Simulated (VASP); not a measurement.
# MgO: single point with LDA

The system is MgO, a slab with vacuum.

```
Mg O
1.0
     3.29100    0.00000    0.00000
    -1.64550    2.85009    0.00000
     0.00000    0.00000   28.00000
Mg O
1 1
Direct
  0.33333 0.66667 0.51020
  0.66667 0.33333 0.48980
```

```
Program                : VASP 6.6.1
Task                   : single point
Functional             : LDA
Potentials or basis    : VASP PAW LDA potentials, release 64 (Mg, O)
Cutoff                 : 520 eV
k mesh                 : 9 × 9 × 1
Occupations            : gaussian, width 0.02 eV
Spin                   : no spin polarisation
Dipole correction      : yes
Further INCAR settings : ALGO = Normal; EDIFF = 1e-06; NBANDS = 11; NELMDL = -8
```

- Largest force: 3.021 eV/Å
- Band gap on the k mesh: 1.69 eV, direct

Forces in eV/Å, atoms in the order of the input:
```
Mg   0.000  0.000 -3.021
O    0.000  0.000  3.021
```

Levels at points of the mesh, in eV from the valence-band top:
```csv
k point,band 2,band 3,band 4,band 5,band 6,band 7
"(0.00, 0.00, 0.00)",-1.49,0.00,0.00,1.69,3.87,4.37
```

Wall time 52 s on 1 thread of AMD EPYC 7R43 64-Core Processor (Zen 3) (shared host), peak memory 0.23 GiB.
